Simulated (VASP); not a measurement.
# B3As5 (P4/mmm) in VASP: a series of runs

Runs on B3As5. Level: PBE. Tasks: relaxation of cell and atoms, single point.

Everything below comes from runs of VASP 6.6.1. Logs are shortened: lines on timing, memory, paths and dates and some standing lists are left out, and cuts for length are marked.

### Step 1. The cell of the first run

It takes space group P4/mmm (No. 123, tetragonal). Conventional cell: a = 5.199 Å, b = 5.199 Å, c = 6.306 Å, α = 90.00°, β = 90.00°, γ = 90.00°. Within 3.4 Å of B (site symmetry 4/mmm) lie 4 As at 2.60 Å and 2 B at 3.15 Å. B (site symmetry 4/mmm) has 6 As at 2.60 to 3.15 Å within 3.4 Å. B (site symmetry 4/mmm) has 4 As at 2.60 Å and 2 B at 3.15 Å within 3.4 Å. As (site symmetry mmm) has 4 B at 2.60 Å and 2 As at 3.15 Å within 3.4 Å. As (site symmetry 4/mmm) has 4 As at 2.60 Å and 2 B at 3.15 Å within 3.4 Å. As (site symmetry mmm) has 2 B at 2.60 Å and 4 As at 2.60 to 3.15 Å within 3.4 Å.

The cell was generated, and may not be a known phase.

### Step 2. Relaxation of cell and atoms, PBE

INCAR

```
SYSTEM = B3As5
PREC = Accurate
ENCUT = 500
EDIFF = 1E-7
ISMEAR = 0
SIGMA = 0.2
LREAL = .FALSE.
LASPH = .TRUE.
NELM = 120
ALGO = Normal
ISIF = 3
LWAVE = .FALSE.
LCHARG = .FALSE.
GGA = PE
IBRION = 2
NSW = 36
EDIFFG = -0.08
GGA_COMPAT = .FALSE.
NELMIN = 4
```

KPOINTS

```
regular mesh
0
G
  3 3 3
  0 0 0
```

POSCAR

```
B3As5
1.0
    5.1985663800      0.0000000000      0.0000000000
    0.0000000000      5.1985663800      0.0000000000
    0.0000000000      0.0000000000      6.3061335200
B As
3 5
Direct
    0.5000000000      0.5000000000      0.5000000000
    0.0000000000      0.0000000000      0.5000000000
    0.5000000000      0.5000000000      0.0000000000
    0.0000000000      0.5000000000      0.5000000000
    0.5000000000      0.0000000000      0.5000000000
    0.0000000000      0.0000000000      0.0000000000
    0.0000000000      0.5000000000      0.0000000000
    0.5000000000      0.0000000000      0.0000000000
```

Potentials or basis: VASP PAW PBE potentials, release 64 (B, As).

Run with:

```bash
$ cat potpaw_PBE.64/B/POTCAR potpaw_PBE.64/As/POTCAR > POTCAR
$ mpirun -np 1 vasp_std > vasp.out
```

OUTCAR:

```text
SYSTEM = B3As5
   PREC = Accurate
   ENCUT = 500
   EDIFF = 1E-7
   ISMEAR = 0
   LREAL = .FALSE.
   LASPH = .TRUE.
   NELM = 120
   ISIF = 3
   GGA = PE
   IBRION = 2
   NSW = 36
   EDIFFG = -0.08
   NELMIN = 4

 ion  position               nearest neighbor table
   1  0.500  0.500  0.500-
   2  0.000  0.000  0.500-
   3  0.500  0.500  0.000-
   4  0.000  0.500  0.500-
   5  0.500  0.000  0.500-
   6  0.000  0.000  0.000-   7 2.60   8 2.60   7 2.60   8 2.60
   7  0.000  0.500  0.000-   6 2.60   6 2.60
   8  0.500  0.000  0.000-   6 2.60   6 2.60

  LATTYP: Found a simple tetragonal cell.
 ALAT       =     5.1985663800
 C/A-ratio  =     1.2130524185

  Lattice vectors:

 A1 = (   5.1985663800,   0.0000000000,   0.0000000000)
 A2 = (   0.0000000000,   5.1985663800,   0.0000000000)
 A3 = (   0.0000000000,   0.0000000000,   6.3061335200)

Analysis of symmetry for initial positions (statically):
=====================================================================
 Subroutine PRICEL returns:
 Original cell was already a primitive cell.

 Routine SETGRP: Setting up the symmetry group for a
 simple tetragonal supercell.

 Subroutine GETGRP returns: Found 16 space group operations
 (whereof 16 operations were pure point group operations)
 out of a pool of 16 trial point group operations.

The static configuration has the point symmetry D_4h.

Analysis of symmetry for dynamics (positions and initial velocities):
=====================================================================
 Subroutine PRICEL returns:
 Original cell was already a primitive cell.

 Routine SETGRP: Setting up the symmetry group for a
 simple tetragonal supercell.

 Subroutine GETGRP returns: Found 16 space group operations
 (whereof 16 operations were pure point group operations)
 out of a pool of 16 trial point group operations.

The dynamic configuration has the point symmetry D_4h.

 Subroutine INISYM returns: Found 16 space group operations
 (whereof 16 operations are pure point group operations),
 and found     1 'primitive' translations

----------------------------------------------------------------------------------------

                                     Primitive cell

  volume of cell :     170.4238

  direct lattice vectors                    reciprocal lattice vectors
     5.198566380  0.000000000  0.000000000     0.192360725  0.000000000  0.000000000
     0.000000000  5.198566380  0.000000000     0.000000000  0.192360725  0.000000000
     0.000000000  0.000000000  6.306133520     0.000000000  0.000000000  0.158575773

  length of vectors
     5.198566380  5.198566380  6.306133520     0.192360725  0.192360725  0.158575773

  position of ions in fractional coordinates (direct lattice)
     0.500000000  0.500000000  0.500000000
     0.000000000  0.000000000  0.500000000
     0.500000000  0.500000000  0.000000000
     0.000000000  0.500000000  0.500000000
     0.500000000  0.000000000  0.500000000
     0.000000000  0.000000000  0.000000000
     0.000000000  0.500000000  0.000000000
     0.500000000  0.000000000  0.000000000

  ion indices of the primitive-cell ions
   primitive index   ion index
                 1           1
                 2           2
                 3           3
                 4           4
                 5           5
                 6           6
                 7           7
                 8           8

----------------------------------------------------------------------------------------

 KPOINTS: regular mesh

Automatic generation of k-mesh.
 Grid dimensions read from file:
 generate k-points for:    3    3    3

 Generating k-lattice:

  Cartesian coordinates                     Fractional coordinates (reciprocal lattice)
     0.064120242  0.000000000  0.000000000     0.333333333  0.000000000  0.000000000
     0.000000000  0.064120242  0.000000000     0.000000000  0.333333333  0.000000000
     0.000000000  0.000000000  0.052858591     0.000000000  0.000000000  0.333333333

  Length of vectors
     0.064120242  0.064120242  0.052858591

  Shift w.r.t. Gamma in fractional coordinates (k-lattice)
     0.000000000  0.000000000  0.000000000

 Subroutine IBZKPT returns following result:
 ===========================================

 Found      6 irreducible k-points:

 Following reciprocal coordinates:
            Coordinates               Weight
  0.000000  0.000000  0.000000      1.000000
  0.333333  0.000000  0.000000      4.000000
  0.333333  0.333333  0.000000      4.000000
  0.000000  0.000000  0.333333      2.000000
  0.333333  0.000000  0.333333      8.000000
  0.333333  0.333333  0.333333      8.000000
   k-points           NKPTS =      6   k-points in BZ     NKDIM =      6   number of bands    NBANDS=     22
   number of dos      NEDOS =    301   number of ions     NIONS =      8
   total plane-waves  NPLWV =  76800
   dimension x,y,z NGX =    40 NGY =   40 NGZ =   48
   dimension x,y,z NGXF=    80 NGYF=   80 NGZF=   96
   ions per type =               3   5
   NGX,Y,Z   is equivalent  to a cutoff of  12.79, 12.79, 12.65 a.u.
   NGXF,Y,Z  is equivalent  to a cutoff of  25.58, 25.58, 25.31 a.u.
 SYSTEM =  B3As5
   PREC   = accura    normal or accurate (medium, high low for compatibility)
   ISTART =      0    job   : 0-new  1-cont  2-samecut
   ICHARG =      2    charge: 1-file 2-atom 10-const
   ISPIN  =      1    spin polarized calculation?
   LNONCOLLINEAR =      F non collinear calculations
   LSORBIT =      F    spin-orbit coupling
   LASPH  =      T    aspherical Exc in radial PAW
   ENCUT  =  500.0 eV  36.75 Ry    6.06 a.u.   9.48  9.48 11.50*2*pi/ulx,y,z
   NELM   =    120;   NELMIN=  4; NELMDL= -5     # of ELM steps
   EDIFF  = 0.1E-06   stopping-criterion for ELM
   LREAL  =      F    real-space projection
   EDIFFG = -.8E-01   stopping-criterion for IOM
   NSW    =     36    number of steps for IOM
   IBRION =      2    ionic relax: 0-MD 1-quasi-New 2-CG
   NFREE  =      1    steps in history (QN), initial steepest desc. (CG)
   ISIF   =      3    stress and relaxation
   ISYM   =      2    0-nonsym 1-usesym 2-fastsym
   POTIM  = 0.5000    time-step for ionic-motion
   TEBEG  =    0.0;   TEEND  =   0.0 temperature during run
   PSTRESS=    0.0 pullay stress
   NELECT =      34.0000    total number of electrons
   NUPDOWN=      -1.0000    fix difference up-down
   EMIN   =  10.00;   EMAX   =-10.00  energy-range for DOS
   EFERMI =   0.00;   METHOD = LEGACY
   ISMEAR =     0;   SIGMA  =   0.20  broadening in eV -4-tet -1-fermi 0-gaus
   EFERMI_NEDOS =   21; number of points for ismear=-14 and -15
   IALGO  =     38    algorithm
   IMIX   =      4    mixing-type and parameters
     AMIX     =   0.40;   BMIX     =  1.00
     AMIX_MAG =   1.60;   BMIX_MAG =  1.00
  volume/ion in A,a.u.               =      21.30       143.76
  Fermi-wavevector in a.u.,A,eV,Ry     =   0.956587  1.807687 12.450122  0.915058
  Thomas-Fermi vector in A             =   2.085528
   LORBIT       =      0    0 simple, 1 ext, 2 COOP (PROOUT), +10 PAW based schemes
   GGA     = PE    functional components
   LHFCALC =     F    Hartree Fock is set to
   AEXX    =    0.0000 exact exchange contribution
   IVDW    =     0    specifies the selected vdW correction
   LEPSILON=     F    determine dielectric tensor
   LRPA    =     F    only Hartree local field effects (RPA)
 conjugate gradient relaxation of ions
 non-spin polarized calculation
 Gauss-broadening in eV      SIGMA  =   0.20
  energy-cutoff  :      500.00
  volume of cell :      170.42
 maximum number of plane-waves:      4363
 NGX is ok and might be reduce to    40

--------------------------------------- Ionic step        1  -------------------------------------------

 number of electron      33.9999994 magnetization

 Free energy of the ion-electron system (eV)
  ---------------------------------------------------
  ext. energy  EPLUGINS =         0.00000000
  ---------------------------------------------------
  free energy    TOTEN  =       -32.52502807 eV

  energy without entropy =      -32.42324992  energy(sigma->0) =      -32.47413899

 E-fermi :   2.9139     XC(G=0):  -9.3299

 val. band max:        2.8283808091   @ k =   0.3333   0.3333   0.0000
 cond. band min:       2.9637926328   @ k =   0.3333   0.3333   0.3333
 fundamental gap:      0.1354118237
 Fermi energy:         2.9139056193

 k-point     1 :       0.0000    0.0000    0.0000
  band No.  band energies     occupation
      1     -10.3668      2.00000
      2      -8.1717      2.00000
      3      -7.4470      2.00000
      4      -5.9152      2.00000
      5      -5.1049      2.00000
      6      -2.5740      2.00000
[... 258 lines left out ...]
  FREE ENERGIE OF THE ION-ELECTRON SYSTEM (eV)
  ---------------------------------------------------
  free  energy   TOTEN  =       -34.8399301805 eV

  energy  without entropy=      -34.7547514991  energy(sigma->0) =      -34.79734084

[... ionic steps 4 to 9 ...]

--------------------------------------- Ionic step       10  -------------------------------------------

 number of electron      33.9999996 magnetization

------------------------ aborting loop because EDIFF is reached ----------------------------------------

  FORCE on cell =-STRESS in cart. coord.  units (eV):
  Direction    XX          YY          ZZ          XY          YZ          ZX
  --------------------------------------------------------------------------------------
  -------------------------------------------------------------------------------------
  Total       -0.8367365     -0.8367365      3.1482320      0.0000000     -0.0000000      0.0000000
  in kB      -11.1108869    -11.1108869     41.8048591      0.0000000     -0.0000000      0.0000000
  external PRESSURE =       6.5276951 kB  Pullay stress =       0.0000000 kB
[... 69 lines left out ...]
  energy  without entropy=      -35.4668221473  energy(sigma->0) =      -35.51784880

--------------------------------------- Ionic step       12  -------------------------------------------

 number of electron      33.9999996 magnetization

 Free energy of the ion-electron system (eV)
  ---------------------------------------------------
  ext. energy  EPLUGINS =         0.00000000
  ---------------------------------------------------
  free energy    TOTEN  =       -35.58477426 eV

  energy without entropy =      -35.48346392  energy(sigma->0) =      -35.53411909

 E-fermi :   6.1036     XC(G=0): -10.7941

 val. band max:        6.0427030620   @ k =   0.3333   0.3333   0.3333
 cond. band min:       6.1619520128   @ k =   0.0000   0.0000   0.0000
 fundamental gap:      0.1192489508
 Fermi energy:         6.1036031929

 k-point     1 :       0.0000    0.0000    0.0000
  band No.  band energies     occupation
      1      -9.4625      2.00000
      2      -6.0330      2.00000
      3      -5.1902      2.00000
      4      -2.6085      2.00000
      5      -1.4302      2.00000
      6      -1.2937      2.00000
[... 174 lines left out ...]
  FREE ENERGIE OF THE ION-ELECTRON SYSTEM (eV)
  ---------------------------------------------------
  free  energy   TOTEN  =       -35.5847742640 eV

  energy  without entropy=      -35.4834639151  energy(sigma->0) =      -35.53411909

 reached required accuracy - stopping structural energy minimisation
```

Run time: 6.8 min. Hardware: 1 thread of Intel Xeon 8481C, shared host; peak memory 0.27 GiB.

Results:

```
Free energy                           : -35.5848 eV
Relaxed volume                        : 15.17 Å³/atom
Relaxed cell                          : a = 4.905 Å, b = 4.905 Å, c = 5.046 Å, α = 90.00°, β = 90.00°, γ = 90.00°
Space group after relaxing (to 0.1 Å) : P4/mmm (No. 123)
Energy gained by relaxing             : 382.5 meV/atom
Ionic steps                           : 12
Pressure after relaxing               : -0.1 GPa
Band gap on the k mesh                : zero (bands 17 and 18 overlap by 1.69 eV)
```

Step by step:
| step | energy change (eV) | largest force (eV/Å) | pressure (GPa) | volume (Å³) |
| --- | --- | --- | --- | --- |
| 1 | 0.0000 | 0.0000 | -14.09 | 170.42 |
| 2 | -2.2995 | 0.0000 | 1.13 | 128.20 |
| 3 | -2.3149 | 0.0000 | -0.85 | 130.65 |
| 4 | -2.4789 | 0.0000 | -0.65 | 127.53 |
| 5 | -2.7860 | 0.0000 | 1.01 | 121.14 |
| 6 | -1.4386 | 0.0000 | 20.94 | 107.29 |
| 7 | -2.9110 | 0.0000 | 2.37 | 119.08 |
| 8 | -2.8358 | 0.0000 | 8.17 | 113.32 |
| 9 | -2.9822 | 0.0000 | 4.25 | 116.79 |
| 10 | -3.0236 | 0.0000 | 0.65 | 120.66 |
| 11 | -3.0438 | 0.0000 | 1.85 | 119.20 |
| 12 | -3.0597 | 0.0000 | -0.09 | 121.40 |

Final structure:
```xyz
8
Lattice="4.9047 0.0000 0.0000 0.0000 4.9047 0.0000 0.0000 0.0000 5.0464" Properties=species:S:1:pos:R:3 pbc="T T T"
B     2.4524    2.4524    2.5232
B     4.9047    4.9047    2.5232
B     2.4524    2.4524    0.0000
As    0.0000    2.4524    2.5232
As    2.4524    4.9047    2.5232
As    4.9047    0.0000    0.0000
As    0.0000    2.4524    5.0464
As    2.4524    4.9047    0.0000
```

Levels at points of the mesh, in eV from the Fermi level:
```csv
k point,band 15,band 16,band 17,band 18,band 19,band 20,band 21,band 22
"(0.00, 0.00, 0.00)",-3.33,-2.55,-0.59,-0.59,0.06,0.43,3.26,3.41
```

Caveat: the k points lie up to 0.43 Å⁻¹ apart in the final cell, too coarse for converged energies and pressures of a metal; the volume moved by over 15 % at a fixed basis, so the end points are rough.

### Step 3. Single point, PBE

This run uses another cell than the first one, of 15.28 Å³/atom.

INCAR

```
SYSTEM = B3As5
  PREC = Accurate
  ENCUT = 500
  EDIFF = 1E-6
  ISMEAR = 0
  SIGMA = 0.2
  LREAL = .False.
  LASPH = .True.
  NELM = 120
  ALGO = Normal
  ISIF = 2
  LWAVE = .False.
  LCHARG = .False.
  GGA = PE
  NBANDS = 27
  GGA_COMPAT = .False.
```

KPOINTS

```
regular mesh
0
Gamma
  4 4 2
  0 0 0
```

POSCAR

```
B3As5
1.0
    4.0863192158      0.0000000000      0.0000000000
    0.0000000000      4.0863192158      0.0000000000
    0.0000000000      0.0000000000      7.3195848947
B As
3 5
Direct
    0.0000000000      0.0000000000      0.5000000000
    0.5000000000      0.5000000000      0.0000000000
    0.5000000000      0.5000000000      0.5000000000
    0.0000000000      0.5000000000      0.3246102045
    0.0000000000      0.5000000000      0.6753897955
    0.5000000000      0.0000000000      0.3246102045
    0.5000000000      0.0000000000      0.6753897955
    0.0000000000      0.0000000000      0.0000000000
```

Potentials or basis: VASP PAW PBE potentials, release 64 (B, As).

Run with:

```bash
$ cat potpaw_PBE.64/B/POTCAR potpaw_PBE.64/As/POTCAR > POTCAR
$ mpirun -np 1 vasp_std > vasp.out
```

It took 40 s on 1 thread of Intel Xeon 8481C, shared host; peak memory 0.22 GiB.

It converged, with:

```
Free energy            : -33.4926 eV
Pressure               : 0.3 GPa
Largest force          : 0.018 eV/Å
Band gap on the k mesh : zero (bands 17 and 18 overlap by 3.67 eV)
```

Forces on the atoms (eV/Å):
```
B    0.000  0.000  0.000
B    0.000  0.000  0.000
B    0.000  0.000  0.000
As   0.000  0.000 -0.018
As   0.000  0.000  0.018
As   0.000  0.000 -0.018
As   0.000  0.000  0.018
As   0.000  0.000  0.000
```

Stress tensor (GPa, compression positive):
```
0.21 0.00 0.00
0.00 0.21 0.00
0.00 0.00 0.47
```

Levels at points of the mesh, in eV from the Fermi level:
| k point | band 13 | band 14 | band 15 | band 16 | band 17 | band 18 | band 19 | band 20 | band 21 | band 22 |
| --- | --- | --- | --- | --- | --- | --- | --- | --- | --- | --- |
| (0.00, 0.00, 0.00) | -3.02 | -1.80 | -1.80 | -1.70 | -0.97 | -0.62 | -0.62 | 2.38 | 2.42 | 3.20 |
| (0.50, 0.00, 0.00) | -2.06 | -1.85 | -1.42 | -0.89 | -0.76 | -0.56 | -0.24 | 0.71 | 1.07 | 1.29 |
| (0.50, 0.50, 0.00) | -0.66 | -0.66 | -0.14 | 0.97 | 1.64 | 1.64 | 1.65 | 2.10 | 3.04 | 3.04 |
| (0.00, 0.00, 0.50) | -1.27 | -0.60 | -0.60 | -0.53 | -0.53 | -0.21 | 0.57 | 0.67 | 1.61 | 2.69 |
| (0.50, 0.00, 0.50) | -2.15 | -2.12 | -1.75 | -1.24 | 0.95 | 1.07 | 1.26 | 1.26 | 1.65 | 1.75 |
| (0.50, 0.50, 0.50) | -3.41 | -3.41 | -2.23 | -1.05 | 3.05 | 3.05 | 3.59 | 3.63 | 4.19 | 4.19 |

Caveat: the k points lie up to 0.43 Å⁻¹ apart, too coarse for converged energies and pressures of a metal.

The gap in the log of VASP goes by the Fermi energy; the results here count the filled bands.